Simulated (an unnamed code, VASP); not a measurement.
Two plane-wave programs on TiSi2

Contents of POSCAR:

```
TiSi2
1.0
    0.0000000000      4.1447854209      4.2911297696
    2.4053369975      0.0000000000      4.2911297696
    2.4053369975      4.1447854209      0.0000000000
Ti Si
2 4
Direct
    0.7500000000      0.7500000000      0.7500000000
    0.5000000000      0.5000000000      0.5000000000
    0.4125656100      0.0874343900      0.4125656100
    0.0874343900      0.4125656100      0.0874343900
    0.1625656100      0.8374343900      0.1625656100
    0.8374343900      0.1625656100      0.8374343900
```

Contents of INCAR.step1:

```
SYSTEM = TiSi2
PREC = Accurate ; ENCUT = 520
ISMEAR = -1 ; SIGMA = 0.05
LREAL = .False. ; LASPH = .True.
NELM = 80 ; NBANDS = 29
GGA = PE ; ALGO = Normal
EDIFF = 1E-4 ; LWAVE = .True.
LCHARG = .False.
```

The input INCAR.step2:

```
SYSTEM = TiSi2
PREC = Accurate ; ENCUT = 520
EDIFF = 1E-6 ; ISMEAR = -1
SIGMA = 0.05 ; LREAL = .False.
LASPH = .True. ; NELM = 80
ALGO = Normal ; ISIF = 2
LWAVE = .False. ; LCHARG = .False.
METAGGA = R2SCAN ; LMIXTAU = .True.
NBANDS = 29 ; ISTART = 1
```

The input KPOINTS:

```
regular mesh
0
Gamma
  7 7 7
  0 0 0
```

input.yaml

```yaml
crystal:
  lattice:
    - [0.0, 4.1447854209, 4.2911297696]
    - [2.4053369975, 0.0, 4.2911297696]
    - [2.4053369975, 4.1447854209, 0.0]
  atoms:
    - { symbol: Ti, position: [0.75, 0.75, 0.75] }
    - { symbol: Ti, position: [0.5, 0.5, 0.5] }
    - { symbol: Si, position: [0.41256561, 0.08743439, 0.41256561] }
    - { symbol: Si, position: [0.08743439, 0.41256561, 0.08743439] }
    - { symbol: Si, position: [0.16256561, 0.83743439, 0.16256561] }
    - { symbol: Si, position: [0.83743439, 0.16256561, 0.83743439] }
hamiltonian:
  xc: r2scan
  pseudopotentials: { kind: paw }
kpoints:
  mp_grid: { grid: [7, 7, 7] }
scf:
  occupations: { method: fermi_dirac, width: 0.05 }
output:
  forces: true
  stress: true
  eigenvalues: true
  write_density: true
  write_potential: true
  elf: true
  volumetric_format: npy
```

Alike in both runs: task single point; functional r2SCAN; k mesh 7 × 7 × 7; occupations fermi-dirac, width 0.05 eV; no spin polarisation.

|  | VASP | unnamed code |
| --- | --- | --- |
| version | VASP 6.6.1 | unnamed code |
| potentials or method | VASP PAW PBE potentials, release 64 (Ti_sv, Si) | unnamed-code PAW |
| plane-wave cutoff (eV) | 520 | 500 |
| valence electrons in the cell | 40 | 40 |

|  | VASP | unnamed code | unnamed code less VASP |
| --- | --- | --- | --- |
| gap on the k mesh at the Fermi level (eV) | none | none | - |
| pressure (GPa) | -2.8 | -3.1 | -0.29 |
| traceless stress, the component that is largest in VASP (GPa) | 0.36 | 0.32 | -0.039 |
| rms of the force components (eV/Å) | 0.016 | 0.013 | -0.0035 |

VASP's potentials were made for PBE, not for r2SCAN. Atom by atom the forces differ by 0.004 eV/Å (rms over components). A gap of «none» marks a metal or a gap that the smearing closes.

Run times:

- unnamed code: 15 s of wall time on 1 thread of an Intel Xeon at 2.3 GHz, started by `dft run input.yaml --threads 1 --pin off --max-ram 3584MiB --backend cpu --events-out ev --progress --plain --runs-dir out`.

Each time is that of a single run on a host shared with other jobs, which can slow it. A time includes anything else that the run computed. The unnamed code was a development build. These times show the scale of the cost.
